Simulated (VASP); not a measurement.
# Cd16S15 (a cell with a defect): single point with PBE

Cd16S15 (a cell with a defect):

```
Cd S
1.0
     8.32778    0.00000    0.00000
    -4.16389    7.21207    0.00000
     0.00000    0.00000   13.53501
Cd S
16 15
Direct
  0.33549 0.17006 0.29369
  0.17069 0.33456 0.01005
  0.33528 0.16978 0.75231
  0.18053 0.32523 0.48822
  0.33947 0.67206 0.24957
  0.17081 0.84054 0.01004
  0.32612 0.66521 0.74892
  0.18002 0.85966 0.48833
  0.83339 0.16586 0.24945
  0.66471 0.33461 0.01000
  0.84004 0.17909 0.74897
  0.64615 0.32502 0.48838
  0.83335 0.67192 0.24946
  0.66871 0.83657 0.99035
  0.83993 0.66524 0.74899
  0.66874 0.83655 0.50894
  0.33774 0.67133 0.43658
  0.17569 0.32987 0.19721
  0.33536 0.16989 0.93735
  0.17146 0.33375 0.67604
  0.17561 0.85041 0.19722
  0.32645 0.66538 0.93603
  0.17137 0.84196 0.67615
  0.83447 0.16750 0.43647
  0.65501 0.32970 0.19715
  0.83985 0.17885 0.93607
  0.66319 0.33375 0.67617
  0.83403 0.67089 0.43648
  0.66869 0.83656 0.17643
  0.83993 0.66548 0.93608
  0.66871 0.83653 0.69449
```

```yaml
Program: VASP 6.6.1
Task: single point
Functional: PBE
Potentials_or_basis: VASP PAW PBE potentials, release 64 (Cd, S)
Cutoff: 400 eV
k_mesh: 1 × 1 × 1
Occupations: fermi-dirac, width 0.01 eV
Spin: no spin polarisation
```

The pressure is 0.8 GPa and the largest force is 0.036 eV/Å. The band gap on the k mesh is 1.63 eV.

Forces in eV/Å, atoms in the order of the input:
```
Cd  -0.001 -0.004  0.035
Cd   0.001  0.001 -0.001
Cd   0.000  0.002 -0.005
Cd   0.022 -0.013 -0.013
Cd   0.001  0.000 -0.005
Cd   0.000  0.001 -0.001
Cd  -0.002 -0.003 -0.006
Cd   0.001  0.023 -0.013
Cd   0.001  0.002 -0.003
Cd  -0.001  0.001 -0.003
Cd   0.000  0.004 -0.007
Cd  -0.024 -0.014 -0.013
Cd   0.001  0.000 -0.005
Cd   0.000  0.001 -0.013
Cd   0.004 -0.002 -0.006
Cd   0.000  0.001 -0.002
S    0.001 -0.001  0.003
S    0.008 -0.006  0.004
S    0.000  0.000  0.007
S   -0.001  0.001  0.000
S    0.000  0.010  0.003
S   -0.004 -0.001  0.006
S   -0.001  0.000 -0.002
S   -0.001  0.000  0.004
S   -0.008 -0.005  0.006
S    0.001  0.004  0.007
S    0.002  0.000  0.000
S    0.001  0.001  0.004
S    0.000  0.000  0.002
S    0.003 -0.003  0.006
S    0.000  0.001  0.011
```

Stress tensor (GPa, compression positive):
```
 1.42  0.00  0.00
 0.00  1.42  0.00
 0.00  0.00 -0.43
```

Levels at points of the mesh, in eV from the valence-band top:
| k point | band 138 | band 139 | band 140 | band 141 | band 142 | band 143 | band 144 | band 145 |
| --- | --- | --- | --- | --- | --- | --- | --- | --- |
| (0.00, 0.00, 0.00) | -0.30 | -0.29 | 0.00 | 0.00 | 1.63 | 2.20 | 2.84 | 2.90 |

Wall time 3.6 min on 1 thread of Intel Xeon 8481C, with other jobs on the host, peak memory 0.53 GiB.

Caveat: the k points lie up to 0.87 Å⁻¹ apart, too coarse for converged energies, forces and pressures.
